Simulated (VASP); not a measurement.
# CeB (Fm-3m) in VASP: further runs

CeB is run at these levels: PBE+U; tasks: single point.

Program: VASP 6.6.1. These are calculated values, not measurements. Logs are shortened: lines on timing, memory, paths and dates and some standing lists are left out, and cuts for length are marked.

**1. The cell of the first run**

The structure is cubic, space group Fm-3m (No. 225). Conventional cell: a = 5.629 Å, b = 5.629 Å, c = 5.629 Å, α = 90.00°, β = 90.00°, γ = 90.00°. Within 3.7 Å of Ce (site symmetry m-3m) lie 6 B at 2.81 Å. B (site symmetry m-3m) has 6 Ce at 2.81 Å within 3.7 Å.

**2. Single point, PBE+U, collinear spin, ferromagnetic start**

Contents of INCAR:

```
PREC     = Accurate       # precision mode
ENCUT    = 500            # plane-wave cutoff, eV
EDIFF    = 1E-6           # SCF threshold, eV
ISMEAR   = 0              # smearing method
SIGMA    = 0.05           # smearing width, eV
LREAL    = False          # projectors in reciprocal space
LASPH    = True           # aspherical terms in the spheres
NELM     = 200            # most SCF steps
ALGO     = Normal         # electronic algorithm
ISIF     = 2              # what is computed and relaxed
LWAVE    = False          # write WAVECAR
LCHARG   = False          # write CHGCAR
ISPIN    = 2              # spin polarisation
MAGMOM   = 0.5 0          # initial moments
LORBIT   = 11             # projections on sites
LMAXMIX  = 6              # l up to which the mixer works
LDAU     = True           # DFT+U
LDAUTYPE = 2            
LDAUL    = 3 -1           # shell
LDAUU    = 5 0            # U, eV
LDAUJ    = 0 0          
LDAUPRINT= 1            
GGA      = PE             # functional
NBANDS   = 18             # bands
GGA_COMPAT= False
```

Contents of KPOINTS:

```
Automatic mesh
0
Gamma
  4 4 4
```

Contents of POSCAR:

```
CeB
1.0
    0.0000000000      2.8147235963      2.8147235963
    2.8147235963      0.0000000000      2.8147235963
    2.8147235963      2.8147235963      0.0000000000
Ce B
1 1
Direct
    0.5000000000      0.5000000000      0.5000000000
    0.0000000000      0.0000000000      0.0000000000
```

Potentials or basis: VASP PAW PBE potentials, release 64 (Ce, B).

Launch:

```
$ cat potpaw_PBE.64/Ce/POTCAR potpaw_PBE.64/B/POTCAR > POTCAR
$ mpirun -np 1 vasp_std > vasp.out
```

OUTCAR:

```text
PREC = Accurate
   ENCUT = 500
   EDIFF = 1E-6
   ISMEAR = 0
   LREAL = False
   LASPH = True
   NELM = 200
   ISIF = 2
   ISPIN = 2
   LORBIT = 11
   GGA = PE

 ion  position               nearest neighbor table
   1  0.500  0.500  0.500-
   2  0.000  0.000  0.000-

  LATTYP: Found a face centered cubic cell.
 ALAT       =     5.6294471926

  Lattice vectors:

 A1 = (   0.0000000000,   2.8147235963,   2.8147235963)
 A2 = (   2.8147235963,   0.0000000000,   2.8147235963)
 A3 = (   2.8147235963,   2.8147235963,   0.0000000000)

Analysis of symmetry for initial positions (statically):
=====================================================================
 Subroutine PRICEL returns:
 Original cell was already a primitive cell.

 Routine SETGRP: Setting up the symmetry group for a
 face centered cubic supercell.

 Subroutine GETGRP returns: Found 48 space group operations
 (whereof 48 operations were pure point group operations)
 out of a pool of 48 trial point group operations.

The static configuration has the point symmetry O_h .

Analysis of symmetry for dynamics (positions and initial velocities):
=====================================================================
 Subroutine PRICEL returns:
 Original cell was already a primitive cell.

 Routine SETGRP: Setting up the symmetry group for a
 face centered cubic supercell.

 Subroutine GETGRP returns: Found 48 space group operations
 (whereof 48 operations were pure point group operations)
 out of a pool of 48 trial point group operations.

The dynamic configuration has the point symmetry O_h .

Analysis of structural, dynamic, and magnetic symmetry:
=====================================================================
 Subroutine PRICEL returns:
 Original cell was already a primitive cell.

 Routine SETGRP: Setting up the symmetry group for a
 face centered cubic supercell.

 Subroutine GETGRP returns: Found 48 space group operations
 (whereof 48 operations were pure point group operations)
 out of a pool of 48 trial point group operations.

The overall configuration has the point symmetry O_h .

 Subroutine INISYM returns: Found 48 space group operations
 (whereof 48 operations are pure point group operations),
 and found     1 'primitive' translations

----------------------------------------------------------------------------------------

                                     Primitive cell

  volume of cell :      44.6002

  direct lattice vectors                    reciprocal lattice vectors
     0.000000000  2.814723596  2.814723596    -0.177637336  0.177637336  0.177637336
     2.814723596  0.000000000  2.814723596     0.177637336 -0.177637336  0.177637336
     2.814723596  2.814723596  0.000000000     0.177637336  0.177637336 -0.177637336

  length of vectors
     3.980620284  3.980620284  3.980620284     0.307676891  0.307676891  0.307676891

  position of ions in fractional coordinates (direct lattice)
     0.500000000  0.500000000  0.500000000
     0.000000000  0.000000000  0.000000000

  ion indices of the primitive-cell ions
[... 111 lines left out ...]
 -0.0000  0.0000  0.0000  0.0000  0.0499 -0.0000 -0.0250
 -0.0000 -0.0000  0.0000  0.0000 -0.0000  0.0306 -0.0000
 -0.0000  0.0000  0.0000  0.0000 -0.0250 -0.0000  0.0628

spin component  2

  0.0351 -0.0000  0.0168 -0.0000 -0.0000 -0.0000 -0.0000
 -0.0000  0.0137 -0.0000  0.0000  0.0000 -0.0000  0.0000
  0.0168 -0.0000  0.0265 -0.0000  0.0000  0.0000  0.0000
 -0.0000  0.0000 -0.0000  0.0481  0.0000  0.0000  0.0000
 -0.0000  0.0000  0.0000  0.0000  0.0265 -0.0000 -0.0168
 -0.0000 -0.0000  0.0000  0.0000 -0.0000  0.0135 -0.0000
 -0.0000  0.0000  0.0000  0.0000 -0.0168 -0.0000  0.0351

 occupancies and eigenvectors

  o =  0.0106  v =  0.0000 -1.0000  0.0000 -0.0000  0.0000  0.0000  0.0000  0.0000  0.0000  0.0000  0.0000  0.0000  0.0000  0.0000      0.0000  0.0000  0.0000  0.0000  0.0000  0.0000  0.0000  0.0000  0.0000  0.0000  0.0000  0.0000  0.0000  0.0000
  o =  0.0135  v =  0.0000  0.0000  0.0000  0.0000  0.0000  0.0000  0.0000 -0.0000 -0.0000  0.0000  0.0000  0.0000 -1.0000  0.0000      0.0000  0.0000  0.0000  0.0000  0.0000  0.0000  0.0000  0.0000  0.0000  0.0000  0.0000  0.0000  0.0000  0.0000
  o =  0.0135  v =  0.0000  0.0000  0.0000  0.0000  0.0000  0.0000  0.0000 -0.6117  0.0000  0.7897  0.0000 -0.0375  0.0000 -0.0290      0.0000  0.0000  0.0000  0.0000  0.0000  0.0000  0.0000  0.0000  0.0000  0.0000  0.0000  0.0000  0.0000  0.0000
  o =  0.0135  v =  0.0000  0.0000  0.0000  0.0000  0.0000  0.0000  0.0000  0.0290  0.0000 -0.0375 -0.0000 -0.7897 -0.0000 -0.6117      0.0000  0.0000  0.0000  0.0000  0.0000  0.0000  0.0000  0.0000  0.0000  0.0000  0.0000  0.0000  0.0000  0.0000
  o =  0.0137  v =  0.0000  0.0000  0.0000  0.0000  0.0000  0.0000  0.0000  0.0000 -1.0000 -0.0000  0.0000 -0.0000  0.0000 -0.0000      0.0000  0.0000  0.0000  0.0000  0.0000  0.0000  0.0000  0.0000  0.0000  0.0000  0.0000  0.0000  0.0000  0.0000
  o =  0.0306  v = -0.6116  0.0000  0.7896  0.0000 -0.0385 -0.0000 -0.0299  0.0000  0.0000  0.0000  0.0000  0.0000  0.0000  0.0000      0.0000  0.0000  0.0000  0.0000  0.0000  0.0000  0.0000  0.0000  0.0000  0.0000  0.0000  0.0000  0.0000  0.0000
  o =  0.0306  v = -0.0299 -0.0000  0.0385  0.0000  0.7896  0.0000  0.6116  0.0000  0.0000  0.0000  0.0000  0.0000  0.0000  0.0000      0.0000  0.0000  0.0000  0.0000  0.0000  0.0000  0.0000  0.0000  0.0000  0.0000  0.0000  0.0000  0.0000  0.0000
  o =  0.0306  v =  0.0000 -0.0000 -0.0000  0.0000  0.0000 -1.0000  0.0000  0.0000  0.0000  0.0000  0.0000  0.0000  0.0000  0.0000      0.0000  0.0000  0.0000  0.0000  0.0000  0.0000  0.0000  0.0000  0.0000  0.0000  0.0000  0.0000  0.0000  0.0000
  o =  0.0481  v =  0.0000  0.0000  0.0000  0.0000  0.0000  0.0000  0.0000 -0.7905 -0.0000 -0.6123 -0.0004  0.0069 -0.0000 -0.0089      0.0000  0.0000  0.0000  0.0000  0.0000  0.0000  0.0000  0.0000  0.0000  0.0000  0.0000  0.0000  0.0000  0.0000
  o =  0.0481  v =  0.0000  0.0000  0.0000  0.0000  0.0000  0.0000  0.0000 -0.0089  0.0000 -0.0069 -0.0001 -0.6123  0.0000  0.7905      0.0000  0.0000  0.0000  0.0000  0.0000  0.0000  0.0000  0.0000  0.0000  0.0000  0.0000  0.0000  0.0000  0.0000
  o =  0.0481  v =  0.0000  0.0000  0.0000  0.0000  0.0000  0.0000  0.0000  0.0003 -0.0000  0.0002 -1.0000  0.0001 -0.0000 -0.0001      0.0000  0.0000  0.0000  0.0000  0.0000  0.0000  0.0000  0.0000  0.0000  0.0000  0.0000  0.0000  0.0000  0.0000
  o =  0.0822  v =  0.0011 -0.0000  0.0009  1.0000  0.0000  0.0000 -0.0000  0.0000  0.0000  0.0000  0.0000  0.0000  0.0000  0.0000      0.0000  0.0000  0.0000  0.0000  0.0000  0.0000  0.0000  0.0000  0.0000  0.0000  0.0000  0.0000  0.0000  0.0000
  o =  0.0822  v = -0.7905 -0.0000 -0.6123  0.0014  0.0056 -0.0000 -0.0073  0.0000  0.0000  0.0000  0.0000  0.0000  0.0000  0.0000      0.0000  0.0000  0.0000  0.0000  0.0000  0.0000  0.0000  0.0000  0.0000  0.0000  0.0000  0.0000  0.0000  0.0000
  o =  0.0822  v =  0.0073 -0.0000  0.0056 -0.0000  0.6123 -0.0000 -0.7905  0.0000  0.0000  0.0000  0.0000  0.0000  0.0000  0.0000      0.0000  0.0000  0.0000  0.0000  0.0000  0.0000  0.0000  0.0000  0.0000  0.0000  0.0000  0.0000  0.0000  0.0000

 number of electron      14.9999999 magnetization       0.3898758

 Free energy of the ion-electron system (eV)
  ---------------------------------------------------
  ext. energy  EPLUGINS =         0.00000000
  ---------------------------------------------------
  free energy    TOTEN  =       -10.05358215 eV

  energy without entropy =      -10.04700309  energy(sigma->0) =      -10.05029262

 E-fermi :   5.2287     XC(G=0): -10.2226

 val. band max:        5.2205099557   @ k =   0.0000   0.0000   0.0000
 cond. band min:       5.2731784327   @ k =   0.5000   0.2500   0.0000
 fundamental gap:      0.0526684770
 Fermi energy:         5.2287246606

 spin component 1

 k-point     1 :       0.0000    0.0000    0.0000
  band No.  band energies     occupation
      1     -30.0701      1.00000
      2     -12.1743      1.00000
      3     -12.1743      1.00000
      4     -12.1743      1.00000
      5      -1.1559      1.00000
      6       5.2205      0.59193
[... 144 lines left out ...]
      4     -12.4225      1.00000
      5       0.2149      1.00000
      6       4.4994      1.00000
[... 10 lines left out ...]
     17       9.4028      0.00000
     18      10.8585      0.00000
 Fermi energy:         5.2287246606

 spin component 2

 k-point     1 :       0.0000    0.0000    0.0000
  band No.  band energies     occupation
      1     -29.9754      1.00000
      2     -12.0894      1.00000
      3     -12.0894      1.00000
      4     -12.0893      1.00000
      5      -0.9960      1.00000
      6       5.4957      0.00000
[... 145 lines left out ...]
      5       0.4081      1.00000
      6       4.6660      1.00000
[... 10 lines left out ...]
     17       9.5264      0.00000
     18      10.9016      0.00000

------------------------ aborting loop because EDIFF is reached ----------------------------------------

  FORCE on cell =-STRESS in cart. coord.  units (eV):
  Direction    XX          YY          ZZ          XY          YZ          ZX
  --------------------------------------------------------------------------------------
  -------------------------------------------------------------------------------------
  Total       -1.9072032     -1.9072032     -1.9072032      0.0000000      0.0000000      0.0000000
  in kB      -68.5125758    -68.5125758    -68.5125758      0.0000000      0.0000000      0.0000000
  external PRESSURE =     -68.5125758 kB  Pullay stress =       0.0000000 kB

 VOLUME and BASIS-vectors are now :
 -----------------------------------------------------------------------------
  energy-cutoff  :      500.00
  volume of cell :       44.60
      direct lattice vectors                 reciprocal lattice vectors
     0.000000000  2.814723596  2.814723596    -0.177637336  0.177637336  0.177637336
     2.814723596  0.000000000  2.814723596     0.177637336 -0.177637336  0.177637336
     2.814723596  2.814723596  0.000000000     0.177637336  0.177637336 -0.177637336

 POSITION                                       TOTAL-FORCE (eV/Angst)
 -----------------------------------------------------------------------------------
      2.81472      2.81472      2.81472         0.000000      0.000000      0.000000
      0.00000      0.00000      0.00000        -0.000000     -0.000000     -0.000000
 -----------------------------------------------------------------------------------
    total drift:                               -0.000000     -0.000000      0.000000

  FREE ENERGIE OF THE ION-ELECTRON SYSTEM (eV)
  ---------------------------------------------------
  free  energy   TOTEN  =       -10.0535821468 eV

  energy  without entropy=      -10.0470030893  energy(sigma->0) =      -10.05029262

 total charge

# of ion       s       p       d       f       tot
--------------------------------------------------
    1        2.019   5.730   1.051   0.564   9.364
    2        0.756   0.844   0.000   0.000   1.600
--------------------------------------------------
tot          2.776   6.574   1.051   0.564  10.965

 magnetization (x)

# of ion       s       p       d       f       tot
--------------------------------------------------
    1       -0.001   0.007   0.041   0.170   0.217
    2        0.003   0.080   0.000   0.000   0.083
--------------------------------------------------
tot          0.002   0.087   0.041   0.170   0.300
```

Run time: 2.2 min. Hardware: 1 thread of Intel Xeon (Emerald Rapids), shared host; peak memory 0.2 GiB.

Results:

* Free energy: -10.0536 eV
* Pressure: -6.9 GPa
* Net moment: 0.39 μB per cell
* Site moments: Ce +0.22; B +0.08 μB
* Valence electrons inside the program's atomic spheres: Ce 9.36; B 1.60

Eigenvalues of the final occupation matrices:
```
    site  spin  trace                         eigenvalues
site 1 f     1   0.35  0.01 0.03 0.03 0.03 0.08 0.08 0.08
site 1 f     2   0.20  0.01 0.01 0.01 0.01 0.05 0.05 0.05
```

Caveat: the k points lie up to 0.48 Å⁻¹ apart; the magnetic or orbital state may not be the lowest; spin-orbit coupling is left out, which moves the levels of the heavy elements. The state reached can hang on the start; a lower one may exist.

**3. Single point, PBE+U, collinear spin, ferromagnetic start (20.69 Å³/atom)**

This run uses another cell than the first one, of 20.69 Å³/atom.

Contents of INCAR:

```
SYSTEM = CeB
PREC     = Accurate       ! precision mode
ENCUT    = 500            ! plane-wave cutoff, eV
EDIFF    = 1E-6           ! SCF threshold, eV
ISMEAR   = 0              ! smearing method
SIGMA    = 0.05           ! smearing width, eV
LREAL    = .FALSE.        ! projectors in reciprocal space
LASPH    = .TRUE.         ! aspherical terms in the spheres
NELM     = 200            ! most SCF steps
ALGO     = Normal         ! electronic algorithm
ISIF     = 2              ! what is computed and relaxed
LWAVE    = .FALSE.        ! write WAVECAR
LCHARG   = .TRUE.         ! write CHGCAR
ISPIN    = 2              ! spin polarisation
MAGMOM   = 1.2 0.4        ! initial moments
LORBIT   = 11             ! projections on sites
LMAXMIX  = 6              ! l up to which the mixer works
LDAU     = .TRUE.         ! DFT+U
LDAUTYPE = 2            
LDAUL    = 3 -1           ! shell
LDAUU    = 5 0            ! U, eV
LDAUJ    = 0 0          
LDAUPRINT= 1            
GGA      = PE             ! functional
LELF     = .TRUE.         ! ELF
LVHAR    = .TRUE.       
NBANDS   = 18             ! bands
GGA_COMPAT= .FALSE.
```

Contents of KPOINTS:

```
regular mesh
0
G
  10 10 10
  0 0 0
```

Contents of POSCAR:

```
CeB
1.0
    0.0000000000      2.7451191473      2.7451191473
    2.7451191473      0.0000000000      2.7451191473
    2.7451191473      2.7451191473      0.0000000000
Ce B
1 1
Direct
    0.5000000000      0.5000000000      0.5000000000
    0.0000000000      0.0000000000      0.0000000000
```

Potentials or basis: VASP PAW PBE potentials, release 64 (Ce, B).

Launch:

```
$ cat potpaw_PBE.64/Ce/POTCAR potpaw_PBE.64/B/POTCAR > POTCAR
$ mpirun -np 1 vasp_std > vasp.out
```

It took 4.4 min on 1 thread of Intel Xeon 8481C, shared host; peak memory 0.23 GiB.

The run converged. Its results:

```yaml
Free_energy: -10.2125 eV
Pressure: -5.7 GPa
Net_moment: 0.49 μB per cell
Site_moments: Ce +0.27; B +0.08 μB
Valence_electrons_inside_the_program's_atomic_spheres: Ce 9.44; B 1.65
```

Levels at points of the mesh, in eV from the Fermi level:
Spin up:
```csv
k point,band 5,band 6,band 7,band 8,band 9,band 10,band 11,band 12
"(0.00, 0.00, 0.00)",-6.56,-0.04,-0.04,-0.04,0.72,1.15,1.15,1.15
"(0.50, 0.00, 0.00)",-3.75,-2.71,-0.99,-0.99,0.56,0.61,0.61,0.92
"(0.50, 0.50, 0.00)",-5.85,-0.49,0.23,0.23,0.49,0.68,0.83,0.83
```
Spin down:
| k point | band 3 | band 4 | band 5 | band 6 | band 7 | band 8 | band 9 | band 10 | band 11 | band 12 |
| --- | --- | --- | --- | --- | --- | --- | --- | --- | --- | --- |
| (0.00, 0.00, 0.00) | -17.06 | -17.06 | -6.38 | 0.44 | 0.44 | 0.44 | 0.89 | 1.30 | 1.30 | 1.30 |
| (0.50, 0.00, 0.00) | -17.15 | -17.15 | -3.53 | -2.58 | -0.83 | -0.83 | 0.99 | 1.03 | 1.03 | 1.22 |
| (0.50, 0.50, 0.00) | -17.36 | -17.36 | -5.66 | -0.40 | 0.58 | 0.58 | 0.74 | 1.08 | 1.17 | 1.17 |

Eigenvalues of the final occupation matrices:
```
    site  spin  trace                         eigenvalues
site 1 f     1   0.39  0.01 0.02 0.02 0.02 0.10 0.10 0.10
site 1 f     2   0.16  0.01 0.02 0.02 0.02 0.03 0.03 0.03
```

Caveat: the magnetic or orbital state may not be the lowest; the cell stands under tension; spin-orbit coupling is left out, which moves the levels of the heavy elements.

**4. Single point, PBE+U, collinear spin, ferromagnetic start**

This run uses another cell than the first one, of 19.36 Å³/atom.

Contents of INCAR:

```
PREC = Accurate
ENCUT = 500
EDIFF = 1E-6
ISMEAR = 0
SIGMA = 0.05
LREAL = F
LASPH = T
NELM = 200
ALGO = Normal
ISIF = 2
LWAVE = F
LCHARG = T
ISPIN = 2
MAGMOM = 1 0
LORBIT = 11
LMAXMIX = 6
LDAU = T
LDAUTYPE = 2
LDAUL = 3 -1
LDAUU = 5 0
LDAUJ = 0 0
LDAUPRINT = 1
GGA = PE
LELF = T
LVHAR = T
NBANDS = 18
GGA_COMPAT = F
```

Contents of KPOINTS:

```
regular mesh
0
Gamma
  5 5 5
```

Contents of POSCAR:

```
CeB
1.0
    0.0000000000      2.6849181984      2.6849181984
    2.6849181984      0.0000000000      2.6849181984
    2.6849181984      2.6849181984      0.0000000000
Ce B
1 1
Direct
    0.5000000000      0.5000000000      0.5000000000
    0.0000000000      0.0000000000      0.0000000000
```

Launch:

```
$ cat potpaw_PBE.64/Ce/POTCAR potpaw_PBE.64/B/POTCAR > POTCAR
$ mpirun -np 1 vasp_std > vasp.out
```

It took 59 s on 1 thread of Oxide Virtual Turin-like, shared host; peak memory 0.15 GiB.

The run converged. Its results:

```yaml
Free_energy: -10.2751 eV
Pressure: -1.2 GPa
Net_moment: 0.15 μB per cell
Site_moments: Ce +0.04; B +0.04 μB
Valence_electrons_inside_the_program's_atomic_spheres: Ce 9.52; B 1.69
```

Levels at points of the mesh, in eV from the Fermi level:
Spin up:
```
           k point  band 5  band 6  band 7  band 8  band 9  band 10  band 11  band 12
(0.00, 0.00, 0.00)   -6.60    0.16    0.16    0.16    0.80     1.27     1.27     1.27
```
Spin down:
```tsv
k point	band 3	band 4	band 5	band 6	band 7	band 8	band 9	band 10	band 11	band 12
(0.00, 0.00, 0.00)	-16.94	-16.94	-6.51	0.19	0.19	0.19	0.80	1.30	1.30	1.30
```

Eigenvalues of the final occupation matrices:
```
    site  spin  trace                         eigenvalues
site 1 f     1   0.26  0.02 0.02 0.02 0.02 0.06 0.06 0.06
site 1 f     2   0.26  0.02 0.02 0.02 0.02 0.06 0.06 0.06
```

Caveat: the k points lie up to 0.41 Å⁻¹ apart; the magnetic or orbital state may not be the lowest; the moments typed at the start vanished in this run; spin-orbit coupling is left out, which moves the levels of the heavy elements.

[end of part 1 of 2]
